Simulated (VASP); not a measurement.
Wanted: the native input for a VASP 6.6.1 run.

| Item | Value |
| --- | --- |
| Task | single point |
| Functional | RPBE |
| Potentials or basis | VASP PAW PBE potentials, release 64 (Ti_sv) |
| Cutoff | 520 eV |
| k mesh | 20 × 20 × 11 |
| Occupations | fermi-dirac, width 0.05 eV |
| Spin | collinear spin |
| Starting moments | [1.0, 1.0] μB |
| Dipole correction | no |
| Further INCAR settings | ALGO = Normal; EDIFF = 1e-06; NBANDS = 23 |

The structure of Ti lies in POSCAR:

```
Ti
1.0
    2.9675070039      0.0000000000      0.0000000000
   -1.4837535020      2.5699364513      0.0000000000
    0.0000000000      0.0000000000      4.6952516453
Ti
2
Direct
    0.3333333333      0.6666666667      0.2500000000
    0.6666666667      0.3333333333      0.7500000000
```

These files were run (other wordings do the same):

INCAR

```
SYSTEM = Ti
  ALGO = Normal
  EDIFF = 1E-6
  ENCUT = 520
  GGA = RP
  ISIF = 2
  ISMEAR = -1
  ISPIN = 2
  LASPH = .True.
  LCHARG = .False.
  LMAXMIX = 4
  LORBIT = 11
  LREAL = .False.
  LWAVE = .False.
  MAGMOM = 1 1
  NBANDS = 23
  NELM = 150
  PREC = Accurate
  SIGMA = 0.05
```

KPOINTS

```
k-points
0
Gamma
  20 20 11
  0 0 0
```

Potentials or basis: VASP PAW PBE potentials, release 64 (Ti_sv).

Launch:

```sh
$ cat potpaw_PBE.64/Ti_sv/POTCAR > POTCAR
$ mpirun -np 1 vasp_std > vasp.out
```

It gave:

```json
{"Pressure": "-0.3 GPa", "Band gap on the k mesh": "zero (filled and empty bands overlap)", "Net moment": "0.00 μB per cell", "Valence electrons inside the program's atomic spheres": "Ti 10.20"}
```

Caveat: the PAW data sets were made with another functional, which shifts forces and pressure a little.

Wall time 3 min on 1 thread of Intel(R) Xeon(R) Platinum 8488C (Sapphire Rapids), with other jobs on the host, peak memory 0.39 GiB.
